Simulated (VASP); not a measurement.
# Ti7O16 (a cell with a defect) in VASP: single point with PBE

Aim: the single point of Ti7O16 (a cell with a defect) with PBE.

All numbers are computed with VASP 6.6.1; they aren't measurements. Logs are shortened: lines on timing, memory, paths and dates and some standing lists are left out, and cuts for length are marked.

### 1 The cell of the first run

The cell holds a defect, 23 atoms: a = 6.491 Å, b = 6.491 Å, c = 5.920 Å, α = 90.00°, β = 90.00°, γ = 90.00°.

### 2 Single point, PBE, collinear spin

File INCAR:

```
ALGO     = Normal         # electronic algorithm
EDIFF    = 1E-6           # SCF threshold, eV
ENCUT    = 520            # plane-wave cutoff, eV
GGA      = PE             # functional
ISIF     = 2              # what is computed and relaxed
ISMEAR   = 0              # smearing method
ISPIN    = 2              # spin polarisation
LASPH    = T              # aspherical terms in the spheres
LCHARG   = F              # write CHGCAR
LMAXMIX  = 4              # l up to which the mixer works
LORBIT   = 11             # projections on sites
LREAL    = Auto         
LWAVE    = F              # write WAVECAR
MAGMOM   = 0 0 0 0 0 0 1 0 0 0 0 0 0 0 0 0 0 0 0 0 0 0 0 # initial moments
NBANDS   = 111            # bands
NELECT   = 181.0        
NELM     = 150            # most SCF steps
PREC     = Accurate       # precision mode
SIGMA    = 0.02           # smearing width, eV
```

File KPOINTS:

```
k-points
0
Gamma
  2 2 2
```

File POSCAR:

```
Ti7O16
1.0
   -4.5900000000     -4.5900000000      0.0000000000
    4.5900000000     -4.5900000000      0.0000000000
    0.0000000000      0.0000000000      5.9200000000
Ti O
7 16
Direct
    0.4979664828      0.4966800260      0.0138088311
   -0.0175992131      0.5005807891      0.2503184568
    0.4992543057      0.5035540144      0.4841874195
    0.0112350942      0.5002985148      0.7505868519
    0.0331376577      0.0010662781      0.0049093767
    0.0005968073      0.0001392876      0.4939040135
    0.4778542954     -0.0001824922      0.7326491614
    0.1908641167      0.4996984782      0.0099998714
   -0.0123536730      0.1973552401      0.2504220959
    0.8041029186      0.4997052752     -0.0045785518
   -0.0122836354      0.8031996322      0.2495828691
    0.1912460149      0.5005296820      0.4968075983
    0.0062430645      0.2003353015      0.7549367800
    0.8048162868      0.5006036086      0.5096306304
    0.0060874888      0.8002424017      0.7558872800
    0.7231345323      0.0000139887     -0.0591864482
    0.5042993529      0.6895227768      0.2514572084
    0.3047157745      0.0005540152     -0.0057932000
    0.5041248681      0.3108419759      0.2533244992
    0.7113095479     -0.0008252259      0.5416367050
    0.4915461462      0.6975623555      0.7546834224
    0.2839939065     -0.0006138710      0.5090993128
    0.4919898596      0.3018755474      0.7544248161
```

Potentials or basis: VASP PAW PBE potentials, release 64 (Ti_sv, O).

Command:

```sh
cat potpaw_PBE.64/Ti_sv/POTCAR potpaw_PBE.64/O/POTCAR > POTCAR
mpirun -np 1 vasp_std > vasp.out
```

OUTCAR:

```text
EDIFF = 1E-6
   ENCUT = 520
   GGA = PE
   ISIF = 2
   ISMEAR = 0
   ISPIN = 2
   LASPH = T
   LORBIT = 11
   LREAL = Auto
   NELECT = 181.0
   NELM = 150
   PREC = Accurate

 ion  position               nearest neighbor table
   1  0.498  0.497  0.014-  19 1.86  17 1.88  23 1.99  10 1.99   8 1.99  21 2.01   3 2.79
   2  0.982  0.501  0.250-  10 1.90  14 1.92   8 1.96  11 1.96   9 1.97  12 1.99
   3  0.499  0.504  0.484-  17 1.83  19 1.85  14 1.99  12 2.00  21 2.04  23 2.07   1 2.79
   4  0.011  0.500  0.751-  12 1.90   8 1.93  15 1.95  13 1.95  14 1.96  10 1.98
   5  0.033  0.001  0.005-  18 1.76   9 1.96  11 1.96  13 1.97  15 1.98  16 2.05   6 2.90
   6  0.001  0.000  0.494-  22 1.84  20 1.90   9 1.93  11 1.93  13 2.02  15 2.02   5 2.90
   7  0.478  1.000  0.733-  22 1.83  20 1.89  18 1.91  23 1.97  21 1.97  16 2.01
   8  0.191  0.500  0.010-   4 1.93   2 1.96   1 1.99
   9  0.988  0.197  0.250-   6 1.93   5 1.96   2 1.97
  10  0.804  0.500  0.995-   2 1.90   4 1.98   1 1.99
  11  0.988  0.803  0.250-   6 1.93   5 1.96   2 1.96
  12  0.191  0.501  0.497-   4 1.90   2 1.99   3 2.00
  13  0.006  0.200  0.755-   4 1.95   5 1.97   6 2.02
  14  0.805  0.501  0.510-   2 1.92   4 1.96   3 1.99
  15  0.006  0.800  0.756-   4 1.95   5 1.98   6 2.02
  16  0.723  0.000  0.941-   7 2.01   5 2.05
  17  0.504  0.690  0.251-   3 1.83   1 1.88
  18  0.305  0.001  0.994-   5 1.76   7 1.91
  19  0.504  0.311  0.253-   3 1.85   1 1.86
  20  0.711  0.999  0.542-   7 1.89   6 1.90
  21  0.492  0.698  0.755-   7 1.97   1 2.01   3 2.04
  22  0.284  0.999  0.509-   7 1.83   6 1.84
  23  0.492  0.302  0.754-   7 1.97   1 1.99   3 2.07

  LATTYP: Found a simple tetragonal cell.
 ALAT       =     6.4912402513
 C/A-ratio  =     0.9119982886

  Lattice vectors:

 A1 = (  -4.5900000000,  -4.5900000000,   0.0000000000)
 A2 = (   4.5900000000,  -4.5900000000,   0.0000000000)
 A3 = (   0.0000000000,   0.0000000000,   5.9200000000)

Analysis of symmetry for initial positions (statically):
=====================================================================
 Subroutine PRICEL returns:
 Original cell was already a primitive cell.

 Routine SETGRP: Setting up the symmetry group for a
 simple tetragonal supercell.

 Subroutine GETGRP returns: Found  1 space group operations
 (whereof  1 operations were pure point group operations)
 out of a pool of 16 trial point group operations.

The static configuration has the point symmetry C_1 .

Analysis of symmetry for dynamics (positions and initial velocities):
=====================================================================
 Subroutine PRICEL returns:
 Original cell was already a primitive cell.

 Routine SETGRP: Setting up the symmetry group for a
[... 189 lines left out ...]
  free energy    TOTEN  =      -188.39612602 eV

  energy without entropy =     -188.39479780  energy(sigma->0) =     -188.39546191

 E-fermi :   3.5367     XC(G=0): -11.0568

 val. band max:        3.5294422117   @ k =   0.5000   0.0000   0.0000
 cond. band min:       3.5433439929   @ k =   0.0000   0.0000   0.0000
 fundamental gap:      0.0139017812
 Fermi energy:         3.5367226677

 spin component 1

 k-point     1 :       0.0000    0.0000    0.0000
  band No.  band energies     occupation
      1     -53.2388      1.00000
      2     -53.1070      1.00000
      3     -52.8415      1.00000
      4     -52.7148      1.00000
      5     -52.6376      1.00000
      6     -52.5623      1.00000
[... 829 lines left out ...]
    101       7.1163      0.00000
    102       7.1366      0.00000
 Fermi energy:         3.5367226677

 spin component 2

 k-point     1 :       0.0000    0.0000    0.0000
  band No.  band energies     occupation
      1     -53.2509      1.00000
      2     -53.1310      1.00000
      3     -52.8736      1.00000
      4     -52.7533      1.00000
      5     -52.6574      1.00000
      6     -52.5817      1.00000
[... 829 lines left out ...]
    101       7.1283      0.00000
    102       7.1539      0.00000
 [bands above 102 left out]

------------------------ aborting loop because EDIFF is reached ----------------------------------------

  FORCE on cell =-STRESS in cart. coord.  units (eV):
  Direction    XX          YY          ZZ          XY          YZ          ZX
  --------------------------------------------------------------------------------------
  -------------------------------------------------------------------------------------
  Total       24.1897052     24.2534003     21.3191479      3.0514829      0.1228481      0.2210162
  in kB      155.3688979    155.7780074    136.9314953     19.5994756      0.7890456      1.4195723
  external PRESSURE =     149.3594669 kB  Pullay stress =       0.0000000 kB

 VOLUME and BASIS-vectors are now :
 -----------------------------------------------------------------------------
  energy-cutoff  :      520.00
  volume of cell :      249.45
      direct lattice vectors                 reciprocal lattice vectors
    -4.590000000 -4.590000000  0.000000000    -0.108932462 -0.108932462  0.000000000
     4.590000000 -4.590000000  0.000000000     0.108932462 -0.108932462  0.000000000
     0.000000000  0.000000000  5.920000000     0.000000000  0.000000000  0.168918919

 POSITION                                       TOTAL-FORCE (eV/Angst)
 -----------------------------------------------------------------------------------
     -0.00590     -4.56543      0.08175        -0.000068      0.004980     -0.067831
     -2.21155     -6.80689      1.48189        -0.008627     -0.017798     -0.016905
      0.01974     -4.60289      2.86639        -0.012148      0.001308      0.100181
      2.24480     -2.34794      4.44347         0.012194      0.010623      0.003772
     -0.14721     -0.15700      0.02906         0.037554      0.052531      0.008714
     -0.00210     -0.00338      2.92391         0.007533      0.011547      0.010052
[... 15 lines left out ...]
      3.28365     -5.89071      3.01387        -0.008245     -0.004702     -0.047026
     -0.87262     -3.64384      4.46619        -0.001085      0.006753      0.001696
 -----------------------------------------------------------------------------------
    total drift:                                0.019122      0.000379     -0.044489

  FREE ENERGIE OF THE ION-ELECTRON SYSTEM (eV)
  ---------------------------------------------------
  free  energy   TOTEN  =      -188.3961260194 eV

  energy  without entropy=     -188.3947977955  energy(sigma->0) =     -188.39546191

 total charge

# of ion       s       p       d       tot
------------------------------------------
    1        2.227   6.311   1.800  10.337
    2        2.228   6.312   1.764  10.304
    3        2.229   6.306   1.825  10.360
    4        2.232   6.322   1.779  10.333
    5        2.239   6.325   1.864  10.427
    6        2.236   6.330   1.817  10.382
[... 15 lines left out ...]
   22        1.591   3.451   0.000   5.042
   23        1.574   3.473   0.000   5.047
--------------------------------------------------
tot         40.949  99.541  12.666 153.156

 magnetization (x)

# of ion       s       p       d       tot
------------------------------------------
    1       -0.001   0.002  -0.021  -0.020
    2       -0.000   0.000  -0.012  -0.012
    3       -0.001   0.003  -0.021  -0.019
    4       -0.001  -0.001  -0.024  -0.026
    5       -0.002  -0.001  -0.040  -0.043
    6       -0.001  -0.000  -0.032  -0.034
[... 15 lines left out ...]
   22        0.002   0.108   0.000   0.110
   23        0.002   0.123   0.000   0.124
--------------------------------------------------
tot          0.029   2.484  -0.214   2.298
```

stdout:

```text
POSCAR found type information on POSCAR TiO
 POSCAR found :  2 types and      23 ions
 scaLAPACK will be used
 LDA part: xc-table for (Slater+PW92), standard interpolation
 POSCAR, INCAR and KPOINTS ok, starting setup
 FFT: planning ... GRIDC
 FFT: planning ... GRID_SOFT
 FFT: planning ... GRID
 WAVECAR not read
 entering main loop
 the old and the new charge density differ
 old charge density:   180.00000 new  181.00000
    0.642E+01
```

Run time: 22 min. Hardware: 1 thread of Oxide Virtual Turin-like, shared host; peak memory 0.53 GiB.

What came out:

```
Free energy                                           : -188.3961 eV
Largest force                                         : 0.116 eV/Å
Net moment                                            : 2.75 μB per cell
Site moments                                          : Ti -0.02, -0.01, -0.03, -0.04, -0.07 (each value once); O +0.04, +0.03, +0.18, +0.02, +0.19, +0.89, +0.09, +0.08, +0.43, +0.12, +0.11 (each value once) μB
Valence electrons inside the program's atomic spheres : Ti 10.34, 10.30, 10.36, 10.33, 10.43, 10.38, 10.40; O 5.08, 5.09, 5.05, 4.84, 5.01, 5.04, 4.97 (each value once)
```

Forces in eV/Å, atoms in the order of the input:
```
Ti   0.000  0.005 -0.068
Ti  -0.009 -0.018 -0.017
Ti  -0.012  0.001  0.100
Ti   0.012  0.011  0.004
Ti   0.038  0.053  0.009
Ti   0.008  0.012  0.010
Ti  -0.020 -0.020  0.002
O   -0.013 -0.017  0.016
O    0.007 -0.008 -0.014
O    0.026  0.024 -0.024
O   -0.009  0.006 -0.011
O   -0.027 -0.027 -0.012
O   -0.014  0.006  0.002
O    0.026  0.023  0.027
O    0.006 -0.017  0.001
O   -0.002  0.003  0.018
O    0.080 -0.082 -0.016
O   -0.037 -0.032  0.027
O   -0.075  0.075 -0.001
O    0.011  0.008 -0.016
O    0.014 -0.006  0.008
O   -0.008 -0.005 -0.047
O   -0.001  0.007  0.002
```

Caveat: the k points lie up to 0.53 Å⁻¹ apart; the cell carries a net charge on a neutralising background, which shifts energy and pressure; the cell is charged against a uniform background, so pressure and absolute levels hang on convention; semilocal functionals often make such compounds metallic where correlation or magnetic order opens a gap, which also shifts bond lengths.
